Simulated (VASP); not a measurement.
# Ti12H (a cell with a defect) in VASP: single point with PBE+D3(BJ)

Aim: the single point of Ti12H (a cell with a defect) with PBE+D3(BJ).

Program: VASP 6.6.1. These are calculated values, not measurements. Logs are shortened: lines on timing, memory, paths and dates and some standing lists are left out, and cuts for length are marked.

## 1. The cell of the first run

The cell holds a defect, 13 atoms: a = 5.900 Å, b = 8.850 Å, c = 4.685 Å, α = 90.00°, β = 90.00°, γ = 120.00°.

## 2. Single point, PBE+D3(BJ)

INCAR

```
SYSTEM = Ti12H
PREC = Accurate ; ENCUT = 520
EDIFF = 1E-6 ; ISMEAR = 0
SIGMA = 0.1 ; LREAL = .False.
LASPH = .True. ; NELM = 100
ALGO = Normal ; ISIF = 2
LWAVE = .False. ; LCHARG = .False.
GGA = PE ; IVDW = 12
NBANDS = 84
```

KPOINTS

```
regular mesh
0
Gamma
  3 2 4
  0 0 0
```

POSCAR

```
Ti12H
1.0
    5.9000000000      0.0000000000      0.0000000000
   -4.4250000000      7.6643250000      0.0000000000
    0.0000000000      0.0000000000      4.6846000000
Ti H
12 1
Direct
   -0.0038467145      0.0003641547     -0.0004709047
    0.1863564061      0.2408422138      0.4992804081
   -0.0003277801      0.3338800221     -0.0004777356
    0.1606376248      0.5529238387      0.4996988003
    0.0032489274      0.6681639936     -0.0003174230
    0.1712901354      0.8828284291      0.4995690134
    0.4949844218     -0.0027805449     -0.0003432524
    0.6688690140      0.2206020752      0.4995843829
    0.5077280186      0.3371519344     -0.0004747470
    0.6741722373      0.5594032090      0.4997269778
    0.4938429659      0.6619908472     -0.0001724800
    0.6453819422      0.8795411207      0.4996637920
   -0.0003589308      0.0048635725      0.4994063527
```

Potentials or basis: VASP PAW PBE potentials, release 64 (Ti_sv, H).

Started as:

```
$ cat potpaw_PBE.64/Ti_sv/POTCAR potpaw_PBE.64/H/POTCAR > POTCAR
$ mpirun -np 1 vasp_std > vasp.out
```

OUTCAR:

```text
SYSTEM = Ti12H
   PREC = Accurate
   ENCUT = 520
   EDIFF = 1E-6
   ISMEAR = 0
   LREAL = .False.
   LASPH = .True.
   NELM = 100
   ISIF = 2
   GGA = PE
   IVDW = 12
 IVDW          = 12

 ion  position               nearest neighbor table
   1  0.996  0.000  1.000-
   2  0.186  0.241  0.499-  13 1.81   4 2.84  10 2.85   9 2.86   9 2.86   3 2.88   3 2.88
   3  1.000  0.334  1.000-   2 2.88   2 2.88   4 2.88   4 2.88   8 2.89   8 2.89  11 2.91   9 2.92

   4  0.161  0.553  0.500-   2 2.84  12 2.88   3 2.88   3 2.88   5 2.89   5 2.89   6 2.89  11 2.90
                            11 2.90  10 2.90
   5  0.003  0.668  1.000-   6 2.86   6 2.86  10 2.88  10 2.88   4 2.89   4 2.89   7 2.91
   6  0.171  0.883  0.500-  13 1.81  12 2.81   5 2.86   5 2.86   7 2.87   7 2.87   4 2.89  10 2.90

   7  0.495  0.997  1.000-   6 2.87   6 2.87  12 2.88  12 2.88   8 2.90   8 2.90   5 2.91
   8  0.669  0.221  0.500-   3 2.89   3 2.89   7 2.90   7 2.90   9 2.90   9 2.90
   9  0.508  0.337  1.000-   2 2.86   2 2.86  10 2.90  10 2.90   8 2.90   8 2.90  11 2.92   3 2.92

  10  0.674  0.559  0.500-   2 2.85   5 2.88   5 2.88   9 2.90   9 2.90   6 2.90   4 2.90  11 2.90
                            11 2.90
  11  0.494  0.662  1.000-  12 2.88  12 2.88   4 2.90   4 2.90  10 2.90  10 2.90   3 2.91   9 2.92

  12  0.645  0.880  0.500-  13 1.81   6 2.81  11 2.88   4 2.88  11 2.88   7 2.88   7 2.88
  13  1.000  0.005  0.499-   2 1.81  12 1.81   6 1.81

  LATTYP: Found a simple monoclinic cell.
 ALAT       =     5.9000000000
 B/A-ratio  =     0.7940000000
 C/A-ratio  =     1.3228756849
 COS(beta)  =    -0.1889822323

  Lattice vectors:

 A1 = (   5.9000000000,   0.0000000000,   0.0000000000)
 A2 = (   0.0000000000,   0.0000000000,   4.6846000000)
 A3 = (  -1.4750000000,  -7.6643250000,   0.0000000000)

Analysis of symmetry for initial positions (statically):
=====================================================================
 Subroutine PRICEL returns:
 Original cell was already a primitive cell.

 Routine SETGRP: Setting up the symmetry group for a
 simple monoclinic supercell.

 Subroutine GETGRP returns: Found  1 space group operations
 (whereof  1 operations were pure point group operations)
 out of a pool of  4 trial point group operations.

The static configuration has the point symmetry C_1 .

Analysis of symmetry for dynamics (positions and initial velocities):
=====================================================================
 Subroutine PRICEL returns:
 Original cell was already a primitive cell.

 Routine SETGRP: Setting up the symmetry group for a
 simple monoclinic supercell.

 Subroutine GETGRP returns: Found  1 space group operations
 (whereof  1 operations were pure point group operations)
 out of a pool of  4 trial point group operations.

The dynamic configuration has the point symmetry C_1 .

 Subroutine INISYM returns: Found  1 space group operations
 (whereof  1 operations are pure point group operations),
 and found     1 'primitive' translations

----------------------------------------------------------------------------------------

                                     Primitive cell

  volume of cell :     211.8354

  direct lattice vectors                    reciprocal lattice vectors
     5.900000000  0.000000000  0.000000000     0.169491525  0.097855976  0.000000000
    -4.425000000  7.664325000  0.000000000     0.000000000  0.130474634  0.000000000
     0.000000000  0.000000000  4.684600000     0.000000000  0.000000000  0.213465397

  length of vectors
     5.900000000  8.850000153  4.684600000     0.195711955  0.130474634  0.213465397

  position of ions in fractional coordinates (direct lattice)
     0.996153286  0.000364155  0.999529095
     0.186356406  0.240842214  0.499280408
     0.999672220  0.333880022  0.999522264
     0.160637625  0.552923839  0.499698800
     0.003248927  0.668163994  0.999682577
     0.171290135  0.882828429  0.499569013
[... 57 lines left out ...]
|        The reciprocal lattice is simple monoclinic,                         |
|        whereas your k-lattice is hexagonal.                                 |
|                                                                             |
|     Results are often still useful ...                                      |
|                                                                             |
 -----------------------------------------------------------------------------

 Subroutine IBZKPT returns following result:
 ===========================================

 Found     14 irreducible k-points:

 Following reciprocal coordinates:
            Coordinates               Weight
  0.000000  0.000000  0.000000      1.000000
  0.333333 -0.000000  0.000000      2.000000
  0.000000  0.500000  0.000000      1.000000
  0.333333  0.500000  0.000000      2.000000
  0.000000  0.000000  0.250000      2.000000
  0.333333 -0.000000  0.250000      2.000000
 -0.333333  0.000000  0.250000      2.000000
  0.000000  0.500000  0.250000      2.000000
  0.333333  0.500000  0.250000      2.000000
 -0.333333  0.500000  0.250000      2.000000
  0.000000  0.000000  0.500000      1.000000
  0.333333 -0.000000  0.500000      2.000000
  0.000000  0.500000  0.500000      1.000000
  0.333333  0.500000  0.500000      2.000000
   k-points           NKPTS =     14   k-points in BZ     NKDIM =     14   number of bands    NBANDS=     84
   number of dos      NEDOS =    301   number of ions     NIONS =     13
   total plane-waves  NPLWV = 120960
   dimension x,y,z NGX =    48 NGY =   70 NGZ =   36
   dimension x,y,z NGXF=    96 NGYF=  140 NGZF=   72
   ions per type =              12   1
   NGX,Y,Z   is equivalent  to a cutoff of  13.53, 13.15, 12.78 a.u.
   NGXF,Y,Z  is equivalent  to a cutoff of  27.05, 26.30, 25.55 a.u.
 SYSTEM =  Ti12H
   PREC   = accura    normal or accurate (medium, high low for compatibility)
   ISTART =      0    job   : 0-new  1-cont  2-samecut
   ICHARG =      2    charge: 1-file 2-atom 10-const
   ISPIN  =      1    spin polarized calculation?
   LNONCOLLINEAR =      F non collinear calculations
   LSORBIT =      F    spin-orbit coupling
   LASPH  =      T    aspherical Exc in radial PAW
   ENCUT  =  520.0 eV  38.22 Ry    6.18 a.u.  10.97 16.46  8.71*2*pi/ulx,y,z
   NELM   =    100;   NELMIN=  2; NELMDL= -5     # of ELM steps
   EDIFF  = 0.1E-05   stopping-criterion for ELM
   LREAL  =      F    real-space projection
   EDIFFG = 0.1E-04   stopping-criterion for IOM
   NSW    =      0    number of steps for IOM
   IBRION =     -1    ionic relax: 0-MD 1-quasi-New 2-CG
   NFREE  =      0    steps in history (QN), initial steepest desc. (CG)
   ISIF   =      2    stress and relaxation
   ISYM   =      2    0-nonsym 1-usesym 2-fastsym
   POTIM  = 0.5000    time-step for ionic-motion
   TEBEG  =    0.0;   TEEND  =   0.0 temperature during run
   PSTRESS=    0.0 pullay stress
   NELECT =     145.0000    total number of electrons
   NUPDOWN=      -1.0000    fix difference up-down
   EMIN   =  10.00;   EMAX   =-10.00  energy-range for DOS
   EFERMI =   0.00;   METHOD = LEGACY
   ISMEAR =     0;   SIGMA  =   0.10  broadening in eV -4-tet -1-fermi 0-gaus
   EFERMI_NEDOS =   21; number of points for ismear=-14 and -15
   IALGO  =     38    algorithm
   IMIX   =      4    mixing-type and parameters
     AMIX     =   0.40;   BMIX     =  1.00
     AMIX_MAG =   1.60;   BMIX_MAG =  1.00
  volume/ion in A,a.u.               =      16.30       109.96
  Fermi-wavevector in a.u.,A,eV,Ry     =   1.442773  2.726446 28.321806  2.081594
  Thomas-Fermi vector in A             =   2.561256
   LORBIT       =      0    0 simple, 1 ext, 2 COOP (PROOUT), +10 PAW based schemes
   GGA     = PE    functional components
   LHFCALC =     F    Hartree Fock is set to
   AEXX    =    0.0000 exact exchange contribution
   IVDW    =    12    specifies the selected vdW correction
   LEPSILON=     F    determine dielectric tensor
   LRPA    =     F    only Hartree local field effects (RPA)
 non-spin polarized calculation
 Gauss-broadening in eV      SIGMA  =   0.10
  energy-cutoff  :      520.00
  volume of cell :      211.84
 maximum number of plane-waves:      5706
 NGX is ok and might be reduce to    48

 number of electron     144.9999999 magnetization

 Free energy of the ion-electron system (eV)
  ---------------------------------------------------
  ext. energy  EPLUGINS =         0.00000000
  ---------------------------------------------------
  free energy    TOTEN  =       -97.58605741 eV

  energy without entropy =      -97.47000263  energy(sigma->0) =      -97.52803002

 E-fermi :   8.2860     XC(G=0): -11.4691

 val. band max:        8.2709457816   @ k =   0.3333  -0.0000   0.2500
 cond. band min:       8.2941520936   @ k =   0.0000   0.5000   0.0000
 fundamental gap:      0.0232063119
 Fermi energy:         8.2859645931

 k-point     1 :       0.0000    0.0000    0.0000
  band No.  band energies     occupation
      1     -48.7547      2.00000
      2     -48.6084      2.00000
      3     -48.5533      2.00000
      4     -48.5369      2.00000
      5     -48.5108      2.00000
      6     -48.5015      2.00000
[... 1207 lines left out ...]
     83       8.7325      0.00000
     84       8.7439      0.00000

------------------------ aborting loop because EDIFF is reached ----------------------------------------

 Edisp (eV)   -7.28780

 E8    (eV) :    -3.4286

  FORCE on cell =-STRESS in cart. coord.  units (eV):
  Direction    XX          YY          ZZ          XY          YZ          ZX
  --------------------------------------------------------------------------------------
  -------------------------------------------------------------------------------------
  Total      -6.93470    -7.33285    -8.97904     0.39298    -0.00701    -0.00063
  in kB     -52.44931   -55.46063   -67.91134     2.97221    -0.05304    -0.00473
  external pressure =      -58.61 kB  Pullay stress =        0.00 kB

 VOLUME and BASIS-vectors are now :
 -----------------------------------------------------------------------------
  energy-cutoff  :      520.00
  volume of cell :      211.84
      direct lattice vectors                 reciprocal lattice vectors
     5.900000000  0.000000000  0.000000000     0.169491525  0.097855976  0.000000000
    -4.425000000  7.664325000  0.000000000     0.000000000  0.130474634  0.000000000
     0.000000000  0.000000000  4.684600000     0.000000000  0.000000000  0.213465397

 POSITION                                       TOTAL-FORCE (eV/Angst)
 -----------------------------------------------------------------------------------
      5.87569      0.00279      4.68239         0.001204     -0.000770      0.000255
      0.03378      1.84589      2.33893        -0.006807      0.023357      0.002318
      4.42065      2.55897      4.68236        -0.002911     -0.000991     -0.000196
     -1.49893      4.23779      2.34089        -0.005163     -0.006762     -0.000606
     -2.93746      5.12103      4.68311         0.000686     -0.000951     -0.000527
     -2.89590      6.76628      2.34028         0.000064      0.005411      0.001204
     -1.49229      7.64301      4.68299         0.000217     -0.001703     -0.000653
      2.97016      1.69077      2.34035        -0.002848      0.003285     -0.000614
      1.50370      2.58404      4.68238         0.007580      0.004088     -0.000037
      1.50226      4.28745      2.34102        -0.000610      0.000095     -0.000737
     -0.01564      5.07371      4.68379         0.003226     -0.004099     -0.001470
     -0.08422      6.74109      2.34073        -0.014700     -0.002510      0.001421
      5.87636      0.03728      2.33952         0.020062     -0.018451     -0.000358
 -----------------------------------------------------------------------------------
    total drift:                                0.000387      0.000146     -0.000169

  FREE ENERGIE OF THE ION-ELECTRON SYSTEM (eV)
  ---------------------------------------------------
  free  energy   TOTEN  =      -104.8738564449 eV

  energy  without entropy=     -104.7578016630  energy(sigma->0) =     -104.81582905
```

Run time: 4.2 min. Hardware: 1 thread of Intel Xeon 6975P-C (Granite Rapids), shared host; peak memory 0.44 GiB.

What came out:

| Item | Value |
| --- | --- |
| Free energy | -104.8739 eV |
| Pressure | -5.9 GPa |
| Largest force | 0.027 eV/Å |
| Band gap on the k mesh | zero (an odd number of electrons rules out a gap without spin polarisation) |
| Dispersion energy per atom | -0.561 eV |

Forces in eV/Å, atoms in the order of the input:
```
Ti   0.001 -0.001  0.000
Ti  -0.007  0.023  0.002
Ti  -0.003 -0.001  0.000
Ti  -0.005 -0.007 -0.001
Ti   0.001 -0.001 -0.001
Ti   0.000  0.005  0.001
Ti   0.000 -0.002 -0.001
Ti  -0.003  0.003 -0.001
Ti   0.008  0.004  0.000
Ti  -0.001  0.000 -0.001
Ti   0.003 -0.004 -0.001
Ti  -0.015 -0.003  0.001
H    0.020 -0.018  0.000
```

Stress tensor (GPa, compression positive):
```
-5.24  0.30  0.00
 0.30 -5.55 -0.01
 0.00 -0.01 -6.79
```

Caveat: the k points lie up to 0.41 Å⁻¹ apart, too coarse for converged energies and pressures of a metal.

The gap in the log of VASP goes by the Fermi energy; the results here count the filled bands.